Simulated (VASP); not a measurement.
Runs of VASP 6.6.1 on SrCl2. The structure is trigonal, space group P-3m1 (No. 164). The conventional cell has a = 4.407 Å, b = 4.407 Å, c = 5.596 Å, α = 90.00°, β = 90.00°, γ = 120.00°. Within 3.8 Å of Sr (site symmetry -3m) lie 6 Cl at 2.90 Å. Within 3.8 Å of Cl (site symmetry 3m) lie 3 Sr at 2.90 Å and 6 Cl at 3.77 to 3.79 Å. 

```csv
level,k mesh,smearing,gap on the mesh (eV),pressure (GPa),largest force (eV/Å)
PBE+D3(BJ),6 × 6 × 4,gaussian 0.01 eV,5.16,(a),0.04
PBE,6 × 6 × 4,methfessel-paxton 0.2 eV,5.16,1.3,0.03
PBE,6 × 6 × 4,tetrahedron,5.16,1.3,0.02
PBE,6 × 6 × 4,methfessel-paxton 0.001 eV,5.16,1.3,0.02
PBE,8 × 8 × 1,gaussian 0.01 eV,5.16,1.1,0.03
PBE,"6 × 6 × 4, shifted",gaussian 0.01 eV,5.42,1.3,0.02
PBE,6 × 6 × 4,gaussian 0.001 eV,5.16,1.3,0.02
PBE,6 × 6 × 4,fermi-dirac 0.5 eV,5.16,1.3,0.03
```

Alike in all rows: task single point; potentials or basis VASP PAW PBE potentials, release 64 (Sr_sv, Cl); no spin polarisation; cell as given; cutoff (eV) 500.

**Question.** Fill in the values left out.

**Answer.** (a) 0.1.

Caveats: some runs use coarse meshes; a shifted mesh leaves out Γ, where band edges can lie (at least some runs); so wide a smearing shifts energies and pressures (at least some runs).

A k mesh can miss the band edges, and the runs leave out spin-orbit coupling on Sr.

Wall-clock times with 3 atoms in the input: PBE+D3(BJ) single point, 56 s; PBE single point (7 runs), 30 to 62 s each. They ran on one MPI rank of Intel Xeon 8259CL. Launch command: `mpirun -np 1 vasp_std > vasp.out`. This isn't a like-for-like benchmark. The hosts were shared, so the times are rough.
